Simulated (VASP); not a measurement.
# Al7InCl24 (a cell with a defect) in VASP: electric field gradients with PBE

Aim: the electric field gradients of Al7InCl24 (a cell with a defect) with PBE.

Program: VASP 6.6.1. These are calculated values, not measurements. Logs are shortened: lines on timing, memory, paths and dates and some standing lists are left out, and cuts for length are marked.

## Step 1: The cell of the first run

The cell holds a defect, 32 atoms: a = 12.079 Å, b = 12.079 Å, c = 9.894 Å, α = 115.26°, β = 115.26°, γ = 117.21°.

## Step 2: Electric field gradients, PBE

The input, INCAR:

```
SYSTEM = Al7InCl24
PREC = Accurate
ENCUT = 520
EDIFF = 1E-8
ISMEAR = -1
SIGMA = 0.01
LREAL = Auto
LASPH = .TRUE.
NELM = 100
ALGO = Normal
ISIF = 2
LWAVE = .FALSE.
LCHARG = .FALSE.
GGA = PE
LEFG = .TRUE.
NBANDS = 123
```

The input, KPOINTS:

```
Automatic mesh
0
G
  3 3 3
  0 0 0
```

The input, POSCAR:

```
Al7InCl24
1.0
   -1.9167378987     10.3105448398      5.9930800443
   -1.9167378987    -10.3105448398      5.9930800443
    7.8729464819      0.0000000000     -5.9930800443
In Al Cl
1 7 24
Direct
    0.0833005450      0.4166994550      0.5000000000
    0.5833005450      0.9166994550      0.5000000000
    0.5833005450      0.4166994550      0.0000000000
    0.0833005450      0.9166994550      0.0000000000
    0.4166994550      0.0833005450      0.5000000000
    0.9166994550      0.5833005450      0.5000000000
    0.9166994550      0.0833005450      0.0000000000
    0.4166994550      0.5833005450      0.0000000000
    0.7836528800      0.7836528800      0.7888121000
    0.2836528800      0.2836528800      0.7888121000
    0.2836528800      0.7836528800      0.2888121000
    0.7836528800      0.2836528800      0.2888121000
    0.2163471200      0.2163471200      0.2111879000
    0.7163471200      0.7163471200      0.2111879000
    0.7163471200      0.2163471200      0.7111879000
    0.2163471200      0.7163471200      0.7111879000
    0.5754426800      0.3957693700      0.7506351200
    0.0754426800      0.8957693700      0.7506351200
    0.0754426800      0.3957693700      0.2506351200
    0.5754426800      0.8957693700      0.2506351200
    0.6042306300      0.4245573200      0.2493648800
    0.1042306300      0.9245573200      0.2493648800
    0.1042306300      0.4245573200      0.7493648800
    0.6042306300      0.9245573200      0.7493648800
    0.4245573200      0.6042306300      0.2493648800
    0.9245573200      0.1042306300      0.2493648800
    0.9245573200      0.6042306300      0.7493648800
    0.4245573200      0.1042306300      0.7493648800
    0.3957693700      0.5754426800      0.7506351200
    0.8957693700      0.0754426800      0.7506351200
    0.8957693700      0.5754426800      0.2506351200
    0.3957693700      0.0754426800      0.2506351200
```

Potentials or basis: VASP PAW PBE potentials, release 64 (In_d, Al, Cl).

Command:

```sh
$ cat potpaw_PBE.64/In_d/POTCAR potpaw_PBE.64/Al/POTCAR potpaw_PBE.64/Cl/POTCAR > POTCAR
$ mpirun -np 1 vasp_std > vasp.out
```

OUTCAR:

```text
SYSTEM = Al7InCl24
   PREC = Accurate
   ENCUT = 520
   EDIFF = 1E-8
   ISMEAR = -1
   LREAL = Auto
   LASPH = .TRUE.
   NELM = 100
   ISIF = 2
   GGA = PE

 ion  position               nearest neighbor table
   1  0.083  0.417  0.500-  26 2.32  29 2.32  19 2.33  23 2.33  12 2.33  16 2.33   6 3.44   8 3.44
                             7 3.44
   2  0.583  0.917  0.500-  25 2.32  30 2.32  20 2.33  24 2.33  11 2.33  15 2.33
   3  0.583  0.417  0.000-  28 2.32  31 2.32  17 2.33  21 2.33  10 2.33  14 2.33
   4  0.083  0.917  0.000-  27 2.32  32 2.32  18 2.33  22 2.33   9 2.33  13 2.33
   5  0.417  0.083  0.500-  17 2.32  22 2.32  28 2.33  32 2.33  11 2.33  15 2.33
   6  0.917  0.583  0.500-  18 2.32  21 2.32  27 2.33  31 2.33  12 2.33  16 2.33   1 3.44
   7  0.917  0.083  0.000-  19 2.32  24 2.32  26 2.33  30 2.33   9 2.33  13 2.33   1 3.44
   8  0.417  0.583  0.000-  20 2.32  23 2.32  25 2.33  29 2.33  10 2.33  14 2.33   1 3.44
   9  0.784  0.784  0.789-   4 2.33   7 2.33
  10  0.284  0.284  0.789-   3 2.33   8 2.33
  11  0.284  0.784  0.289-   2 2.33   5 2.33
  12  0.784  0.284  0.289-   1 2.33   6 2.33
  13  0.216  0.216  0.211-   4 2.33   7 2.33
  14  0.716  0.716  0.211-   3 2.33   8 2.33
[... 16 lines left out ...]
  31  0.896  0.575  0.251-   3 2.32   6 2.33
  32  0.396  0.075  0.251-   4 2.32   5 2.33

  Warning from LATTYP: Got some problem with cell dimensions!
  Tried to take original basis but could not verify dimensions!
  LATTYP: Found a base centered monoclinic cell.
 ALAT       =    11.9124171664
 B/A-ratio  =     1.7310583899
 C/A-ratio  =     0.6067057739
 COS(beta)  =    -0.5589158669

  Lattice vectors:

 A1 = (  -5.9562085832,  10.3105448398,   0.0000000000)
 A2 = (  -5.9562085832, -10.3105448398,   0.0000000000)
 A3 = (   4.0394706845,   0.0000000000,   5.9930800443)

Analysis of symmetry for initial positions (statically):
=====================================================================
 Subroutine PRICEL returns:
 Original cell was already a primitive cell.

 Routine SETGRP: Setting up the symmetry group for a
 base centered monoclinic supercell.

 Subroutine GETGRP returns: Found  2 space group operations
 (whereof  1 operations were pure point group operations)
 out of a pool of  4 trial point group operations.

The static configuration has the point symmetry C_1 .
 The point group associated with its full space group is C_2 .

Analysis of symmetry for dynamics (positions and initial velocities):
=====================================================================
 Subroutine PRICEL returns:
 Original cell was already a primitive cell.

 Routine SETGRP: Setting up the symmetry group for a
 base centered monoclinic supercell.

 Subroutine GETGRP returns: Found  2 space group operations
 (whereof  1 operations were pure point group operations)
 out of a pool of  4 trial point group operations.

The dynamic configuration has the point symmetry C_1 .
 The point group associated with its full space group is C_2 .

 Subroutine INISYM returns: Found  2 space group operations
 (whereof  1 operations are pure point group operations),
 and found     1 'primitive' translations

----------------------------------------------------------------------------------------

                                     Primitive cell

  volume of cell :     736.0911

  direct lattice vectors                    reciprocal lattice vectors
    -1.916737899 10.310544840  5.993080044     0.083946019  0.048494043  0.110277605
    -1.916737899-10.310544840  5.993080044     0.083946019 -0.048494043  0.110277605
     7.872946482  0.000000000 -5.993080044     0.167892038  0.000000000  0.053696101

  length of vectors
    12.078833863 12.078833863  9.894457778     0.146832410  0.146832410  0.176269702

  position of ions in fractional coordinates (direct lattice)
     0.083300545  0.416699455  0.500000000
     0.583300545  0.916699455  0.500000000
     0.583300545  0.416699455  0.000000000
     0.083300545  0.916699455  0.000000000
     0.416699455  0.083300545  0.500000000
     0.916699455  0.583300545  0.500000000
[... 24 lines left out ...]
     0.895769370  0.575442680  0.250635120
     0.395769370  0.075442680  0.250635120
[... 96 lines left out ...]
   IBRION =     -1    ionic relax: 0-MD 1-quasi-New 2-CG
   NFREE  =      0    steps in history (QN), initial steepest desc. (CG)
   ISIF   =      2    stress and relaxation
   ISYM   =      2    0-nonsym 1-usesym 2-fastsym
   POTIM  = 0.5000    time-step for ionic-motion
   TEBEG  =    0.0;   TEEND  =   0.0 temperature during run
   PSTRESS=    0.0 pullay stress
   NELECT =     202.0000    total number of electrons
   NUPDOWN=      -1.0000    fix difference up-down
   EMIN   =  10.00;   EMAX   =-10.00  energy-range for DOS
   EFERMI =   0.00;   METHOD = LEGACY
   ISMEAR =    -1;   SIGMA  =   0.01  broadening in eV -4-tet -1-fermi 0-gaus
   EFERMI_NEDOS =   21; number of points for ismear=-14 and -15
   IALGO  =     38    algorithm
   IMIX   =      4    mixing-type and parameters
     AMIX     =   0.40;   BMIX     =  1.00
     AMIX_MAG =   1.60;   BMIX_MAG =  1.00
  volume/ion in A,a.u.               =      23.00       155.23
  Fermi-wavevector in a.u.,A,eV,Ry     =   1.063853  2.010390 15.398831  1.131782
  Thomas-Fermi vector in A             =   2.199351
   LORBIT       =      0    0 simple, 1 ext, 2 COOP (PROOUT), +10 PAW based schemes
   GGA     = PE    functional components
[... 5 lines left out ...]
 non-spin polarized calculation
  energy-cutoff  :      520.00
  volume of cell :      736.09
 maximum number of plane-waves:     19867
 NGX is ok and might be reduce to    90
   NGX = 45   NGY = 45   NGZ = 37

 number of electron     201.9999994 magnetization

 Free energy of the ion-electron system (eV)
  ---------------------------------------------------
  ext. energy  EPLUGINS =         0.00000000
  ---------------------------------------------------
  free energy    TOTEN  =      -117.69497025 eV

  energy without entropy =     -117.69497025  energy(sigma->0) =     -117.69497025

 E-fermi :   1.1267     XC(G=0):  -8.5470

 val. band max:        0.8837335599   @ k =   0.3333   0.3333   0.0000
 cond. band min:       6.1675623436   @ k =   0.0000   0.0000   0.0000
 fundamental gap:      5.2838287837
 Fermi energy:         1.1267005529

 k-point     1 :       0.0000    0.0000    0.0000
  band No.  band energies     occupation
      1     -13.9064      2.00000
      2     -13.5872      2.00000
      3     -13.5610      2.00000
      4     -13.4877      2.00000
      5     -13.2836      2.00000
      6     -13.2730      2.00000
[... 1149 lines left out ...]
    112       8.8277      0.00000
    113       8.8514      0.00000
 [bands above 113 left out]

------------------------ aborting loop because EDIFF is reached ----------------------------------------

  FORCE on cell =-STRESS in cart. coord.  units (eV):
  Direction    XX          YY          ZZ          XY          YZ          ZX
  --------------------------------------------------------------------------------------
  -------------------------------------------------------------------------------------
  Total       20.3618717     20.4402125     20.0759972      0.0000000      0.0000000     -0.0401219
  in kB       44.3196877     44.4902045     43.6974527      0.0000000      0.0000000     -0.0873294
  external PRESSURE =      44.1691150 kB  Pullay stress =       0.0000000 kB

 VOLUME and BASIS-vectors are now :
 -----------------------------------------------------------------------------
  energy-cutoff  :      520.00
  volume of cell :      736.09
      direct lattice vectors                 reciprocal lattice vectors
    -1.916737899 10.310544840  5.993080044     0.083946019  0.048494043  0.110277605
    -1.916737899-10.310544840  5.993080044     0.083946019 -0.048494043  0.110277605
     7.872946482  0.000000000 -5.993080044     0.167892038  0.000000000  0.053696101

 POSITION                                       TOTAL-FORCE (eV/Angst)
 -----------------------------------------------------------------------------------
      2.97810     -3.43752      0.00000        -0.000000     -0.007364     -0.000000
      1.06137     -3.43752      5.99308        -0.000000      0.004158     -0.000000
     -1.91674      1.71775      5.99308         0.003178     -0.002272     -0.000535
     -1.91674     -8.59280      5.99308        -0.003178     -0.002272      0.000535
      2.97810      3.43752      0.00000        -0.000000     -0.002070     -0.000000
      1.06137      3.43752      5.99308        -0.000000     -0.093857     -0.000000
[... 24 lines left out ...]
     -0.84669      3.30274      7.31502        -0.023935      0.054644      0.117762
      1.07005      3.30274      1.32194        -0.026468      0.046965      0.110576
 -----------------------------------------------------------------------------------
    total drift:                                0.000000      0.003276      0.000000

  FREE ENERGIE OF THE ION-ELECTRON SYSTEM (eV)
  ---------------------------------------------------
  free  energy   TOTEN  =      -117.6949702491 eV

  energy  without entropy=     -117.6949702491  energy(sigma->0) =     -117.69497025

 Electric field gradients (V/A^2)
---------------------------------------------------------------------
 ion       V_xx      V_yy      V_zz      V_xy      V_xz      V_yz
---------------------------------------------------------------------
   1      -3.266    -3.549     6.815     0.000    -0.126    -0.000
   2      -0.266    -0.515     0.781     0.000    -0.165     0.000
   3      -0.411    -0.374     0.785     0.062     0.041     0.089
   4      -0.411    -0.374     0.785    -0.062     0.041    -0.089
   5      -0.385    -0.393     0.778     0.000     0.005     0.000
   6      -0.196    -0.935     1.131     0.000     0.179     0.000
[... 24 lines left out ...]
  31      52.397   -34.614   -17.783    76.140   -31.206    53.125
  32      52.516   -34.842   -17.675    76.078   -30.880    53.445
---------------------------------------------------------------------

 Electric field gradients after diagonalization (V/A^2)
 (convention: |V_zz| > |V_xx| > |V_yy|)
----------------------------------------------------------------------
 ion       V_xx      V_yy      V_zz     asymmetry (V_yy - V_xx)/ V_zz
----------------------------------------------------------------------
   1      -3.549    -3.267     6.816       0.041
   2      -0.515    -0.291     0.806       0.278
   3      -0.458    -0.336     0.793       0.154
   4      -0.458    -0.336     0.793       0.154
   5      -0.393    -0.385     0.778       0.010
   6      -0.935    -0.219     1.155       0.620
[... 24 lines left out ...]
  31      96.585    20.459  -117.044       0.650
  32      96.563    20.615  -117.178       0.648
----------------------------------------------------------------------

           NMR quadrupolar parameters

 Cq : quadrupolar parameter    Cq=e*Q*V_zz/h
 eta: asymmetry parameters     (V_yy - V_xx)/ V_zz
 Q  : nuclear electric quadrupole moment in mb (millibarn)
----------------------------------------------------------------------
 ion       Cq(MHz)       eta       Q (mb)
----------------------------------------------------------------------
   1       0.016       0.041       1.000
   2       0.002       0.278       1.000
   3       0.002       0.154       1.000
   4       0.002       0.154       1.000
   5       0.002       0.010       1.000
   6       0.003       0.620       1.000
[... 24 lines left out ...]
  31      -0.283       0.650       1.000
  32      -0.283       0.648       1.000
----------------------------------------------------------------------
```

Wall time 50 min (1 thread of Intel Xeon 6975P-C (Granite Rapids), shared host); peak memory 1.5 GiB.

Results:

* Free energy: -117.6950 eV
* Pressure: 4.4 GPa
* Largest force: 2.757 eV/Å
* Band gap on the k mesh: 5.28 eV
* Largest electric field gradient by atom: In +6.8; Al +0.8, +1.2, +1.1 (each value once); Cl -118.4, -117.3, -117.4, -107.7, -117.2, -118.1, -107.5, -117.0, -118.2, -107.4 (each value once) V/Å²

Forces on the atoms (eV/Å):
```
In   0.000 -0.007  0.000
Al   0.000  0.004  0.000
Al   0.003 -0.002 -0.001
Al  -0.003 -0.002  0.001
Al   0.000 -0.002  0.000
Al   0.000 -0.094  0.000
Al  -0.077  0.052  0.002
Al   0.077  0.052 -0.002
Cl  -0.058  0.005 -0.116
Cl  -0.057 -0.006 -0.128
Cl  -0.052  0.002 -0.121
Cl  -0.987 -2.005 -1.615
Cl   0.057 -0.006  0.128
Cl   0.058  0.005  0.116
Cl   0.052  0.002  0.121
Cl   0.987 -2.005  1.615
Cl  -0.025 -0.049  0.112
Cl  -0.024 -0.056  0.106
Cl  -2.237  0.142  1.598
Cl  -0.034 -0.052  0.120
Cl   0.024 -0.056 -0.106
Cl   0.025 -0.049 -0.112
Cl   2.237  0.142 -1.598
Cl   0.034 -0.052 -0.120
Cl   0.034  0.048 -0.103
Cl  -1.244  1.868 -1.600
Cl   0.024  0.055 -0.118
Cl   0.026  0.047 -0.111
Cl   1.244  1.868  1.600
Cl  -0.034  0.048  0.103
Cl  -0.024  0.055  0.118
Cl  -0.026  0.047  0.111
```

Levels at points of the mesh, in eV from the valence-band top:
```tsv
k point	band 98	band 99	band 100	band 101	band 102	band 103	band 104	band 105
(0.00, 0.00, 0.00)	-0.16	-0.09	-0.08	-0.01	5.28	5.31	5.36	5.42
```

Electric field gradients, principal values (V/Å²):
```tsv
atom	least	middle	greatest (by size)
1 In	-3.267	-3.549	6.816
2 Al	-0.291	-0.515	0.806
3 Al	-0.336	-0.458	0.793
4 Al	-0.336	-0.458	0.793
5 Al	-0.385	-0.393	0.778
6 Al	-0.219	-0.935	1.155
7 Al	-0.218	-0.927	1.145
8 Al	-0.218	-0.927	1.145
9 Cl	21.985	96.384	-118.368
10 Cl	21.255	96.019	-117.274
11 Cl	21.449	95.919	-117.368
12 Cl	15.409	92.241	-107.650
13 Cl	21.255	96.019	-117.274
14 Cl	21.985	96.384	-118.368
15 Cl	21.449	95.919	-117.368
16 Cl	15.409	92.241	-107.650
17 Cl	20.664	96.517	-117.181
18 Cl	21.182	96.887	-118.068
19 Cl	14.738	92.720	-107.458
20 Cl	20.626	96.342	-116.967
21 Cl	21.182	96.887	-118.068
22 Cl	20.664	96.517	-117.181
23 Cl	14.738	92.720	-107.458
24 Cl	20.626	96.342	-116.967
25 Cl	21.282	96.942	-118.225
26 Cl	14.633	92.766	-107.400
27 Cl	20.459	96.585	-117.044
28 Cl	20.615	96.563	-117.178
29 Cl	14.633	92.766	-107.400
30 Cl	21.282	96.942	-118.225
31 Cl	20.459	96.585	-117.044
32 Cl	20.615	96.563	-117.178
```

Caveat: without QUAD_EFG the Cq values of the log hold for a quadrupole moment of 1 mb, not for the nuclei; spin-orbit coupling is left out, which moves the levels of the heavy elements.
